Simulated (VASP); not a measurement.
AlN, 4 atoms in the cell. Symmetry: P6_3mc, No. 186, hexagonal system. Conventional cell: a = 3.130 Å, b = 3.130 Å, c = 5.017 Å, α = 90.00°, β = 90.00°, γ = 120.00°. Al (site symmetry 3m) has 4 N at 1.90 to 1.91 Å within 2.5 Å. Within 2.5 Å of N (site symmetry 3m) lie 4 Al at 1.90 to 1.91 Å. 

```yaml
Program: VASP 6.6.1
Task: single point
Functional: PBE
Dispersion: D3(BJ)
Potentials_or_basis: VASP PAW PBE potentials, release 64 (Al, N)
Cutoff: 600 eV
k_mesh: 9 × 9 × 6
Occupations: tetrahedron
Spin: no spin polarisation
Dipole_correction: no
Further_INCAR_settings: ALGO = Normal; EDIFF = 1e-06; NBANDS = 16
```

Potentials or basis: VASP PAW PBE potentials, release 64 (Al, N).

Command:

```console
$ cat potpaw_PBE.64/Al/POTCAR potpaw_PBE.64/N/POTCAR > POTCAR
$ mpirun -np 1 vasp_std > vasp.out
```

Hardware: 1 thread of Intel Xeon 8481C (shared host).

Q: How long does it take, and how much memory?

A: Wall time 30 s on 1 thread of Intel Xeon 8481C, with other jobs on the host, peak memory 0.2 GiB. Counts: scf iterations 13, k points 48.
